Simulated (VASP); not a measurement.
Wanted: the native input for a VASP 6.6.1 run.

| Quantity | Value |
| --- | --- |
| Task | single point |
| Functional | PBE |
| Potentials or basis | VASP PAW PBE potentials, release 64 (Te) |
| Cutoff | 520 eV |
| k mesh | 12 × 12 × 12 |
| Occupations | fermi-dirac, width 0.1 eV |
| Spin | no spin polarisation |
| Dipole correction | no |
| Further INCAR settings | ALGO = Normal; EDIFF = 1e-06; NBANDS = 13 |

The structure of Te lies in POSCAR:

```
Te
1.0
    1.5039161792     -0.8682864109      4.9394497525
    0.0000000000      1.7365728217      4.9394497525
   -1.5039161792     -0.8682864109      4.9394497525
Te
2
Direct
    0.2500000000      0.2500000000      0.2500000000
   -0.2500000000     -0.2500000000     -0.2500000000
```

This isn't the form of Te at room conditions, which is trigonal, of chains.

The input as run:

INCAR

```
PREC = Accurate
ENCUT = 520
EDIFF = 1E-6
ISMEAR = -1
SIGMA = 0.1
LREAL = F
LASPH = T
NELM = 60
ALGO = Normal
ISIF = 2
LWAVE = F
LCHARG = F
GGA = PE
NBANDS = 13
```

KPOINTS

```
regular mesh
0
Gamma
  12 12 12
```

Potentials or basis: VASP PAW PBE potentials, release 64 (Te).

Launch:

```bash
$ cat potpaw_PBE.64/Te/POTCAR > POTCAR
$ mpirun -np 1 vasp_std > vasp.out
```

Results of the run:

```json
{
 "Pressure": "49.9 GPa",
 "Band gap on the k mesh": "zero (bands 6 and 7 overlap by 9.12 eV)"
}
```

Caveat: the cell stands under pressure; spin-orbit coupling is left out, which moves the levels of the heavy elements.

It took 3 min on 1 thread of Intel(R) Xeon(R) 6975P-C (Granite Rapids), with other jobs on the host, peak memory 0.28 GiB.
